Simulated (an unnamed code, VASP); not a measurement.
**Na in VASP and in the unnamed code**

```xyz
8
Lattice="3.7540 0.0000 0.0000 -1.8770 3.2510 0.0000 0.0000 0.0000 24.2919" Properties=species:S:1:pos:R:3 pbc="T T T"
Na    0.0000    2.1674   18.2190
Na    1.8770    1.0837   21.2552
Na    0.0000    0.0000    0.0000
Na    0.0000    2.1674    3.0368
Na    1.8770    1.0837    6.0730
Na    0.0000    2.1674    9.1092
Na    0.0000    0.0000   12.1460
Na    1.8770    1.0837   15.1827
```

Alike in both runs: functional PBE; k mesh 12 × 12 × 2; occupations gaussian, width 0.1 eV; no spin polarisation.

The unnamed code relaxed the structure, and its values are those at the end. VASP's run is a single point on that final structure, the one shown.

|  | VASP | unnamed code |
| --- | --- | --- |
| version | VASP 6.6.1 | unnamed code |
| potentials or method | VASP PAW PBE potentials, release 64 (Na_pv) | scalar-relativistic, plane waves, PAW |
| plane-wave cutoff (eV) | 520 | 420 |
| valence electrons in the cell | 56 | 72 |

|  | VASP | unnamed code | unnamed code less VASP |
| --- | --- | --- | --- |
| gap on the k mesh at the Fermi level (eV) | none | none | - |
| pressure (GPa) | 0.0 | 0.0 | 0.00 |

A gap of «none» marks a metal or a gap that the smearing closes. VASP's potentials hold 56 valence electrons a cell and the unnamed code's 72, so a difference there can come from the potentials and not from the codes.

How long it took:

- unnamed code: 92 s of wall time on 1 thread of an Arm Neoverse V2, started by `dft run input.yaml --threads 1 --pin off --max-ram 2560MiB --backend cpu --events-out ev --progress --plain --runs-dir out`.

Each time is that of a single run on a shared host, so it is rough. The unnamed code's time covers its whole relaxation, of 4 steps. The unnamed code was a development build. These times show the scale of the cost.
